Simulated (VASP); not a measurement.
Write the native input for VASP 6.6.1 that does the following.

* Task: single point
* Functional: HSE06
* Potentials or basis: VASP PAW PBE potentials, release 64 (Ni_sv_GW)
* Cutoff: 510 eV
* k mesh: 6 × 6 × 6
* Occupations: fermi-dirac, width 0.1 eV
* Spin: no spin polarisation
* Dipole correction: no
* Grid for exact exchange (PRECFOCK): Normal
* Further INCAR settings: ALGO = Normal; EDIFF = 1e-06; NBANDS = 15
* Share of exact exchange: 0.25
* Screening parameter: 0.2079 1/Å

Ni:

```xyz
1
Lattice="0.0000 1.7608 1.7608 1.7608 0.0000 1.7608 1.7608 1.7608 0.0000" Properties=species:S:1:pos:R:3 pbc="T T T"
Ni    0.0000    0.0000    0.0000
```

The input as run:

POSCAR

```
Ni
1.0
    0.0000000000      1.7608306076      1.7608306076
    1.7608306076      0.0000000000      1.7608306076
    1.7608306076      1.7608306076      0.0000000000
Ni
1
Direct
    0.0000000000      0.0000000000      0.0000000000
```

INCAR.step1

```
SYSTEM = Ni
  ALGO = Normal
  EDIFF = 1E-5
  ENCUT = 510
  GGA = PE
  GGA_COMPAT = .False.
  ISIF = 2
  ISMEAR = -1
  LASPH = .True.
  LCHARG = .False.
  LREAL = .False.
  LWAVE = .True.
  NBANDS = 15
  NELM = 120
  PREC = Accurate
  SIGMA = 0.1
```

INCAR.step2

```
SYSTEM = Ni
  ALGO = Normal
  EDIFF = 1E-6
  ENCUT = 510
  GGA = PE
  GGA_COMPAT = .False.
  HFSCREEN = 0.2079
  ISIF = 2
  ISMEAR = -1
  ISTART = 1
  LASPH = .True.
  LCHARG = .False.
  LHFCALC = .True.
  LREAL = .False.
  LWAVE = .False.
  NBANDS = 15
  NELM = 120
  PREC = Accurate
  PRECFOCK = Normal
  SIGMA = 0.1
```

KPOINTS

```
k-points
0
Gamma
  6 6 6
  0 0 0
```

Potentials or basis: VASP PAW PBE potentials, release 64 (Ni_sv_GW).

Command:

```bash
$ cat potpaw_PBE.64/Ni_sv_GW/POTCAR > POTCAR
$ cp INCAR.step1 INCAR
$ mpirun -np 1 vasp_std > vasp.out
$ cp INCAR.step2 INCAR
$ mpirun -np 1 vasp_std > vasp.out
```

It gave:

```yaml
Pressure: -12.9 GPa
Band_gap_on_the_k_mesh: zero (bands 9 and 10 overlap by 2.08 eV)
```

Caveat: the k points lie up to 0.52 Å⁻¹ apart, too coarse for converged energies and pressures of a metal; the PAW data sets were made with another functional, which shifts forces and pressure a little; the run has no spin polarisation.

Run time: 15 min on 1 thread of AMD EPYC 7R43 64-Core Processor (Zen 3), on a shared host, peak memory 0.19 GiB.
